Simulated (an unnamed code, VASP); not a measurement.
One calculation of Al3GaIr, two programs

```xyz
5
Lattice="4.7687 0.0000 0.0000 0.0000 4.7687 0.0000 0.0000 0.0000 4.7687" Properties=species:S:1:pos:R:3 pbc="T T T"
Al    2.3844    0.0000    0.0000
Al    0.0000    2.3844    0.0000
Al    0.0000    0.0000    2.3844
Ga    2.3844    2.3844    2.3844
Ir    0.0000    0.0000    0.0000
```

Change from the starting cell: species swapped into the Lu3PbC type (Pm-3m, No. 221).

Alike in both runs: functional PBE; k mesh 8 × 8 × 8; occupations gaussian, width 0.1 eV; no spin polarisation.

The unnamed code relaxed the structure, and its values are those at the end. VASP's run is a single point on that final structure, the one shown.

```csv
,VASP,unnamed code
version,VASP 6.6.1,unnamed code
potentials or method,"VASP PAW PBE potentials, release 64 (Al, Ga_d, Ir)","scalar-relativistic, plane waves, PAW"
plane-wave cutoff (eV),520,420
valence electrons in the cell,31,39
```

|  | VASP | unnamed code | unnamed code less VASP |
| --- | --- | --- | --- |
| gap on the k mesh at the Fermi level (eV) | none | none | - |
| pressure (GPa) | 0.0 | 0.0 | +0.03 |

A gap of «none» marks a metal or a gap that the smearing closes. The functional is the same, so the differences come from potentials, cutoffs and numerics. VASP's potentials hold 31 valence electrons a cell and the unnamed code's 39, so a difference there can come from the potentials and not from the codes.

Neither program's run includes spin-orbit coupling.

Time and hardware:

- unnamed code: 8.9 s of wall time on 1 thread of an Intel Xeon 6975P-C (Granite Rapids), started by `dft run input.yaml --threads 1 --pin off --max-ram 2560MiB --backend cpu --events-out ev --progress --plain --runs-dir out`.

Each run was timed once on a host shared with other jobs, which can slow it. The unnamed code's time covers its whole relaxation, of 3 steps. The unnamed code was a development build.
